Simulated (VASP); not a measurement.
Here is a VASP 6.6.1 calculation.

File INCAR:

```
PREC     = Accurate       # precision mode
ENCUT    = 520            # plane-wave cutoff, eV
EDIFF    = 1E-7           # SCF threshold, eV
ISMEAR   = 0              # smearing method
SIGMA    = 0.01           # smearing width, eV
LREAL    = Auto         
LASPH    = T              # aspherical terms in the spheres
NELM     = 60             # most SCF steps
ALGO     = Normal         # electronic algorithm
ISIF     = 2              # what is computed and relaxed
LWAVE    = F              # write WAVECAR
LCHARG   = F              # write CHGCAR
GGA      = PE             # functional
NBANDS   = 166            # bands
```

The input KPOINTS:

```
Automatic mesh
0
Gamma
  3 3 3
```

The input POSCAR:

```
ZnSe
1.0
   -5.7317610682      5.7317610682     -5.7317610682
    5.7317610682      5.7317610682      5.7317610682
    5.7317610682     -5.7317610682     -5.7317610682
Zn Se
16 16
Direct
    0.2500000000      0.2500000000      0.5000000000
    0.0000000000      0.5000000000      0.5000000000
    0.5000000000      0.2500000000      0.2500000000
    0.7500000000      0.7500000000      0.5000000000
    0.2500000000      0.5000000000      0.2500000000
    0.5000000000      0.0000000000      0.5000000000
    0.0000000000      0.7500000000      0.2500000000
    0.7500000000      0.2500000000      0.0000000000
    0.5000000000      0.5000000000      0.0000000000
    0.7500000000      0.0000000000      0.2500000000
    0.0000000000      0.2500000000      0.7500000000
    0.2500000000      0.7500000000      0.0000000000
    0.0000000000      0.0000000000      0.0000000000
    0.7500000000      0.5000000000      0.7500000000
    0.5000000000      0.7500000000      0.7500000000
    0.2500000000      0.0000000000      0.7500000000
    0.2500000000      0.2500000000      0.7500000000
    0.0000000000      0.5000000000      0.7500000000
    0.5000000000      0.2500000000      0.5000000000
    0.7500000000      0.7500000000      0.7500000000
    0.2500000000      0.5000000000      0.5000000000
    0.5000000000      0.0000000000      0.7500000000
    0.0000000000      0.7500000000      0.5000000000
    0.7500000000      0.2500000000      0.2500000000
    0.5000000000      0.5000000000      0.2500000000
    0.7500000000      0.0000000000      0.5000000000
    0.0000000000      0.2500000000      0.0000000000
    0.2500000000      0.7500000000      0.2500000000
    0.0000000000      0.0000000000      0.2500000000
    0.7500000000      0.5000000000      0.0000000000
    0.5000000000      0.7500000000      0.0000000000
    0.2500000000      0.0000000000      0.0000000000
```

Potentials or basis: VASP PAW PBE potentials, release 64 (Zn, Se).

Launch:

```console
$ cat potpaw_PBE.64/Zn/POTCAR potpaw_PBE.64/Se/POTCAR > POTCAR
$ mpirun -np 1 vasp_std > vasp.out
```

Q: Estimate the band gap on the k mesh.

A: 1.16 eV.

Q: Estimate the pressure.

A: 0.2 GPa.

The PBE single point behind this (32 atoms in its input) needed 25 min of wall time on one MPI rank of Intel Xeon 8481C. The host was shared, so the time is rough.
